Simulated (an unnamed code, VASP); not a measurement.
## One calculation of Rh, two programs

INCAR

```
  ALGO = Fast
  EDIFF = 1E-6
  ENCUT = 520
  GGA = PS
  ISIF = 2
  ISMEAR = 0
  LASPH = True
  LCHARG = False
  LREAL = False
  LWAVE = False
  NBANDS = 22
  NELM = 80
  PREC = Accurate
  SIGMA = 0.15
```

File KPOINTS:

```
k-points
0
Gamma
  30 30 16
```

File POSCAR:

```
Rh
1.0
    2.5301975281      0.0000000000      0.0000000000
   -1.2650987641      2.1912153360      0.0000000000
    0.0000000000      0.0000000000      4.8885168229
Rh
2
Direct
    0.6666666667      0.3333333333      0.7500000000
    0.3333333333      0.6666666667      0.2500000000
```

Input for the unnamed code:

```yaml
crystal:
  lattice:
    - [2.5301975281, 0.0, 0.0]
    - [-1.2650987641, 2.191215336, 0.0]
    - [0.0, 0.0, 4.8885168229]
  atoms:
    - { symbol: Rh, position: [0.6666666667, 0.3333333333, 0.75] }
    - { symbol: Rh, position: [0.3333333333, 0.6666666667, 0.25] }
basis:
  ecutwfc: 420
kpoints:
  mp_grid: { grid: [30, 30, 16] }
hamiltonian:
  xc: pbesol
scf:
  occupations: { method: gaussian, width: 0.15 }
output:
  forces: true
  stress: true
  eigenvalues: true
```

Alike in both runs: task single point; functional PBEsol; k mesh 30 × 30 × 16; occupations gaussian, width 0.15 eV; no spin polarisation.

|  | VASP | unnamed code |
| --- | --- | --- |
| version | VASP 6.6.1 | unnamed code |
| potentials or method | VASP PAW PBE potentials, release 64 (Rh_pv) | scalar-relativistic, plane waves, PAW |
| plane-wave cutoff (eV) | 520 | 420 |
| valence electrons in the cell | 30 | 34 |

```csv
,VASP,unnamed code,unnamed code less VASP
gap on the k mesh at the Fermi level (eV),none,none,-
pressure (GPa),10.9,10.9,+0.04
"traceless stress, the component that is largest in VASP (GPa)",-39.73,-39.74,-0.011
```

VASP's potentials were made for PBE, not for PBEsol. A gap of «none» marks a metal or a gap that the smearing closes. VASP's potentials hold 30 valence electrons a cell and the unnamed code's 34, so a difference there can come from the potentials and not from the codes.

Run times:

- unnamed code: 5.5 s of wall time on 1 thread of an AMD EPYC 9R45 (Zen 5), started by `dft run input.yaml --threads 1 --pin off --max-ram 2560MiB --backend cpu --events-out ev --progress --plain --runs-dir out`.

Each time is that of a single run on a shared host, so it is rough. A time includes anything else that the run computed. The unnamed code was a development build. These times show the scale of the cost.
